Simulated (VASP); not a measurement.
# Be4TeSe3 (P4/mmm) in VASP: single point with PBE

Aim: the single point of Be4TeSe3 with PBE.

Program: VASP 6.6.1. These are calculated values, not measurements. Logs are shortened: lines on timing, memory, paths and dates and some standing lists are left out, and cuts for length are marked.

## Step 1: The cell of the first run

It takes space group P4/mmm (No. 123, tetragonal). Conventional cell: a = 3.751 Å, b = 3.751 Å, c = 9.442 Å, α = 90.00°, β = 90.00°, γ = 90.00°. Be (site symmetry 4mm) has 5 Se at 2.22 to 2.65 Å and 1 Te at 2.51 Å within 2.9 Å. Be (site symmetry 4/mmm) has 2 Se at 2.45 Å and 4 Te at 2.65 Å within 3.2 Å. Be (site symmetry 4/mmm) has 6 Se at 2.27 to 2.65 Å within 3.0 Å. Within 3.3 Å of Te (site symmetry 4/mmm) lie 6 Be at 2.51 to 2.65 Å. Within 3.0 Å of Se (site symmetry 4mm) lie 6 Be at 2.27 to 2.65 Å. Se (site symmetry 4/mmm) has 6 Be at 2.22 to 2.65 Å within 2.9 Å.

## Step 2: Single point, PBE

File INCAR:

```
SYSTEM = Be4TeSe3
PREC = Accurate
ENCUT = 600
EDIFF = 1E-6
ISMEAR = 0
SIGMA = 0.15
LREAL = .FALSE.
LASPH = .TRUE.
NELM = 120
ALGO = Normal
ISIF = 2
LWAVE = .FALSE.
LCHARG = .TRUE.
GGA = PE
LELF = .TRUE.
LVHAR = .TRUE.
NBANDS = 26
GGA_COMPAT = .FALSE.
```

File KPOINTS:

```
Automatic mesh
0
G
  3 3 1
  0 0 0
```

File POSCAR:

```
Be4TeSe3
1.0
    3.7507460328      0.0000000000      0.0000000000
    0.0000000000      3.7507460328      0.0000000000
    0.0000000000      0.0000000000      9.4421524033
Be Te Se
4 1 3
Direct
    0.0000000000      0.0000000000      0.2653843110
    0.5000000000      0.5000000000      0.0000000000
    0.0000000000      0.0000000000      0.7346156890
    0.5000000000      0.5000000000      0.5000000000
    0.0000000000      0.0000000000      0.0000000000
    0.5000000000      0.5000000000      0.7407476260
    0.0000000000      0.0000000000      0.5000000000
    0.5000000000      0.5000000000      0.2592523740
```

Potentials or basis: VASP PAW PBE potentials, release 64 (Be, Te, Se).

On the command line:

```console
> cat potpaw_PBE.64/Be/POTCAR potpaw_PBE.64/Te/POTCAR potpaw_PBE.64/Se/POTCAR > POTCAR
> mpirun -np 1 vasp_std > vasp.out
```

OUTCAR:

```text
SYSTEM = Be4TeSe3
   PREC = Accurate
   ENCUT = 600
   EDIFF = 1E-6
   ISMEAR = 0
   LREAL = .FALSE.
   LASPH = .TRUE.
   NELM = 120
   ISIF = 2
   GGA = PE

 ion  position               nearest neighbor table
   1  0.000  0.000  0.265-   7 2.22   5 2.51
   2  0.500  0.500  0.000-   6 2.45   8 2.45   5 2.65   5 2.65   5 2.65   5 2.65
   3  0.000  0.000  0.735-   7 2.22   5 2.51
   4  0.500  0.500  0.500-   6 2.27   8 2.27
   5  0.000  0.000  0.000-   1 2.51   3 2.51   2 2.65   2 2.65   2 2.65   2 2.65
   6  0.500  0.500  0.741-   4 2.27   2 2.45
   7  0.000  0.000  0.500-   1 2.22   3 2.22
   8  0.500  0.500  0.259-   4 2.27   2 2.45

  LATTYP: Found a simple tetragonal cell.
 ALAT       =     3.7507460328
 C/A-ratio  =     2.5174064895

  Lattice vectors:

 A1 = (   3.7507460328,   0.0000000000,   0.0000000000)
 A2 = (   0.0000000000,   3.7507460328,   0.0000000000)
 A3 = (   0.0000000000,   0.0000000000,   9.4421524033)

Analysis of symmetry for initial positions (statically):
=====================================================================
 Subroutine PRICEL returns:
 Original cell was already a primitive cell.

 Routine SETGRP: Setting up the symmetry group for a
 simple tetragonal supercell.

 Subroutine GETGRP returns: Found 16 space group operations
 (whereof 16 operations were pure point group operations)
 out of a pool of 16 trial point group operations.

The static configuration has the point symmetry D_4h.

Analysis of symmetry for dynamics (positions and initial velocities):
=====================================================================
 Subroutine PRICEL returns:
 Original cell was already a primitive cell.

 Routine SETGRP: Setting up the symmetry group for a
 simple tetragonal supercell.

 Subroutine GETGRP returns: Found 16 space group operations
 (whereof 16 operations were pure point group operations)
 out of a pool of 16 trial point group operations.

The dynamic configuration has the point symmetry D_4h.

 Subroutine INISYM returns: Found 16 space group operations
 (whereof 16 operations are pure point group operations),
 and found     1 'primitive' translations

----------------------------------------------------------------------------------------

                                     Primitive cell

  volume of cell :     132.8331

  direct lattice vectors                    reciprocal lattice vectors
     3.750746033  0.000000000  0.000000000     0.266613626  0.000000000  0.000000000
     0.000000000  3.750746033  0.000000000     0.000000000  0.266613626  0.000000000
     0.000000000  0.000000000  9.442152403     0.000000000  0.000000000  0.105908055

  length of vectors
     3.750746033  3.750746033  9.442152403     0.266613626  0.266613626  0.105908055

  position of ions in fractional coordinates (direct lattice)
     0.000000000  0.000000000  0.265384311
     0.500000000  0.500000000  0.000000000
     0.000000000  0.000000000  0.734615689
     0.500000000  0.500000000  0.500000000
     0.000000000  0.000000000  0.000000000
     0.500000000  0.500000000  0.740747626
     0.000000000  0.000000000  0.500000000
     0.500000000  0.500000000  0.259252374

  ion indices of the primitive-cell ions
   primitive index   ion index
                 1           1
                 2           2
                 3           3
                 4           4
                 5           5
                 6           6
                 7           7
                 8           8

----------------------------------------------------------------------------------------

 KPOINTS: Automatic mesh

Automatic generation of k-mesh.
 Grid dimensions read from file:
 generate k-points for:    3    3    1

 Generating k-lattice:

  Cartesian coordinates                     Fractional coordinates (reciprocal lattice)
     0.088871209  0.000000000  0.000000000     0.333333333  0.000000000  0.000000000
     0.000000000  0.088871209  0.000000000     0.000000000  0.333333333  0.000000000
     0.000000000  0.000000000  0.105908055     0.000000000  0.000000000  1.000000000

  Length of vectors
     0.088871209  0.088871209  0.105908055

  Shift w.r.t. Gamma in fractional coordinates (k-lattice)
     0.000000000  0.000000000  0.000000000

 Subroutine IBZKPT returns following result:
 ===========================================

 Found      3 irreducible k-points:

 Following reciprocal coordinates:
            Coordinates               Weight
  0.000000  0.000000  0.000000      1.000000
  0.333333  0.000000  0.000000      4.000000
  0.333333  0.333333  0.000000      4.000000
   k-points           NKPTS =      3   k-points in BZ     NKDIM =      3   number of bands    NBANDS=     26
   number of dos      NEDOS =    301   number of ions     NIONS =      8
   total plane-waves  NPLWV =  72000
   dimension x,y,z NGX =    30 NGY =   30 NGZ =   80
   dimension x,y,z NGXF=    60 NGYF=   60 NGZF=  160
   ions per type =               4   1   3
   NGX,Y,Z   is equivalent  to a cutoff of  13.30, 13.30, 14.09 a.u.
   NGXF,Y,Z  is equivalent  to a cutoff of  26.59, 26.59, 28.17 a.u.
 SYSTEM =  Be4TeSe3
   PREC   = accura    normal or accurate (medium, high low for compatibility)
   ISTART =      0    job   : 0-new  1-cont  2-samecut
   ICHARG =      2    charge: 1-file 2-atom 10-const
   ISPIN  =      1    spin polarized calculation?
   LNONCOLLINEAR =      F non collinear calculations
   LSORBIT =      F    spin-orbit coupling
   LASPH  =      T    aspherical Exc in radial PAW
   ENCUT  =  600.0 eV  44.10 Ry    6.64 a.u.   7.49  7.49 18.86*2*pi/ulx,y,z
   NELM   =    120;   NELMIN=  2; NELMDL= -5     # of ELM steps
   EDIFF  = 0.1E-05   stopping-criterion for ELM
   LREAL  =      F    real-space projection
   EDIFFG = 0.1E-04   stopping-criterion for IOM
   NSW    =      0    number of steps for IOM
   IBRION =     -1    ionic relax: 0-MD 1-quasi-New 2-CG
   NFREE  =      0    steps in history (QN), initial steepest desc. (CG)
   ISIF   =      2    stress and relaxation
   ISYM   =      2    0-nonsym 1-usesym 2-fastsym
   POTIM  = 0.5000    time-step for ionic-motion
   TEBEG  =    0.0;   TEEND  =   0.0 temperature during run
   PSTRESS=    0.0 pullay stress
   NELECT =      32.0000    total number of electrons
   NUPDOWN=      -1.0000    fix difference up-down
   EMIN   =  10.00;   EMAX   =-10.00  energy-range for DOS
   EFERMI =   0.00;   METHOD = LEGACY
   ISMEAR =     0;   SIGMA  =   0.15  broadening in eV -4-tet -1-fermi 0-gaus
   EFERMI_NEDOS =   21; number of points for ismear=-14 and -15
   IALGO  =     38    algorithm
   IMIX   =      4    mixing-type and parameters
     AMIX     =   0.40;   BMIX     =  1.00
     AMIX_MAG =   1.60;   BMIX_MAG =  1.00
  volume/ion in A,a.u.               =      16.60       112.05
  Fermi-wavevector in a.u.,A,eV,Ry     =   1.018645  1.924959 14.117908  1.037637
  Thomas-Fermi vector in A             =   2.152114
   LORBIT       =      0    0 simple, 1 ext, 2 COOP (PROOUT), +10 PAW based schemes
   GGA     = PE    functional components
   LHFCALC =     F    Hartree Fock is set to
   AEXX    =    0.0000 exact exchange contribution
   IVDW    =     0    specifies the selected vdW correction
   LEPSILON=     F    determine dielectric tensor
   LRPA    =     F    only Hartree local field effects (RPA)
 non-spin polarized calculation
 Gauss-broadening in eV      SIGMA  =   0.15
  energy-cutoff  :      600.00
  volume of cell :      132.83
 maximum number of plane-waves:      4493
 NGX is ok and might be reduce to    30
   NGX = 15   NGY = 15   NGZ = 37

 number of electron      31.9999997 magnetization

 Free energy of the ion-electron system (eV)
  ---------------------------------------------------
  ext. energy  EPLUGINS =         0.00000000
  ---------------------------------------------------
  free energy    TOTEN  =       -29.12182581 eV

  energy without entropy =      -29.09602956  energy(sigma->0) =      -29.10892769

 E-fermi :   5.7505     XC(G=0): -10.0063

 val. band max:        5.7318073919   @ k =   0.0000   0.0000   0.0000
 cond. band min:       6.3586208133   @ k =   0.3333   0.3333   0.0000
 fundamental gap:      0.6268134213
 Fermi energy:         5.7504975081

 k-point     1 :       0.0000    0.0000    0.0000
  band No.  band energies     occupation
      1      -8.8972      2.00000
      2      -7.8686      2.00000
      3      -7.4457      2.00000
      4      -5.7013      2.00000
      5      -0.5162      2.00000
      6       1.5231      2.00000
[... 18 lines left out ...]
     25      11.6911      0.00000
     26      12.4418      0.00000

 k-point     2 :       0.3333    0.0000    0.0000
  band No.  band energies     occupation
      1      -8.1841      2.00000
      2      -7.4648      2.00000
      3      -7.1683      2.00000
      4      -5.8865      2.00000
      5      -0.6109      2.00000
      6      -0.5986      2.00000
[... 18 lines left out ...]
     25      10.4048      0.00000
     26      11.2842      0.00000

 k-point     3 :       0.3333    0.3333    0.0000
  band No.  band energies     occupation
      1      -7.5993      2.00000
      2      -7.0990      2.00000
      3      -6.9541      2.00000
      4      -5.4442      2.00000
      5      -0.1236      2.00000
      6      -0.0776      2.00000
[... 18 lines left out ...]
     25      11.7246      0.00000
     26      12.5706      0.00000

------------------------ aborting loop because EDIFF is reached ----------------------------------------

  FORCE on cell =-STRESS in cart. coord.  units (eV):
  Direction    XX          YY          ZZ          XY          YZ          ZX
  --------------------------------------------------------------------------------------
  -------------------------------------------------------------------------------------
  Total        0.4539921      0.4539921     -0.3592073      0.0000000      0.0000000      0.0000000
  in kB        5.4758628      5.4758628     -4.3326084      0.0000000      0.0000000      0.0000000
  external PRESSURE =       2.2063724 kB  Pullay stress =       0.0000000 kB

 VOLUME and BASIS-vectors are now :
 -----------------------------------------------------------------------------
  energy-cutoff  :      600.00
  volume of cell :      132.83
      direct lattice vectors                 reciprocal lattice vectors
     3.750746033  0.000000000  0.000000000     0.266613626  0.000000000  0.000000000
     0.000000000  3.750746033  0.000000000     0.000000000  0.266613626  0.000000000
     0.000000000  0.000000000  9.442152403     0.000000000  0.000000000  0.105908055

 POSITION                                       TOTAL-FORCE (eV/Angst)
 -----------------------------------------------------------------------------------
      0.00000      0.00000      2.50580        -0.000000      0.000000     -0.028185
      1.87537      1.87537      0.00000        -0.000000      0.000000      0.000000
      0.00000      0.00000      6.93635        -0.000000      0.000000      0.028185
      1.87537      1.87537      4.72108        -0.000000      0.000000      0.000000
      0.00000      0.00000      0.00000        -0.000000      0.000000      0.000000
      1.87537      1.87537      6.99425         0.000000     -0.000000      0.019078
      0.00000      0.00000      4.72108        -0.000000      0.000000      0.000000
      1.87537      1.87537      2.44790        -0.000000     -0.000000     -0.019078
 -----------------------------------------------------------------------------------
    total drift:                                0.000000      0.000000     -0.000000

  FREE ENERGIE OF THE ION-ELECTRON SYSTEM (eV)
  ---------------------------------------------------
  free  energy   TOTEN  =       -29.1218258140 eV

  energy  without entropy=      -29.0960295572  energy(sigma->0) =      -29.10892769
```

It took 30 s on 1 thread of AMD EPYC 7R43 (Zen 3), shared host; peak memory 0.21 GiB.

Results:

```yaml
Free_energy: -29.1218 eV
Pressure: 0.2 GPa
Largest_force: 0.028 eV/Å
Band_gap_on_the_k_mesh: zero (filled and empty bands touch)
```

Forces on the atoms (eV/Å):
```
Be   0.000  0.000 -0.028
Be   0.000  0.000  0.000
Be   0.000  0.000  0.028
Be   0.000  0.000  0.000
Te   0.000  0.000  0.000
Se   0.000  0.000  0.019
Se   0.000  0.000  0.000
Se   0.000  0.000 -0.019
```

Stress tensor (GPa, compression positive):
```
 0.55  0.00  0.00
 0.00  0.55  0.00
 0.00  0.00 -0.43
```

Caveat: the k points lie up to 0.67 Å⁻¹ apart; spin-orbit coupling is left out, which moves the levels of the heavy elements.
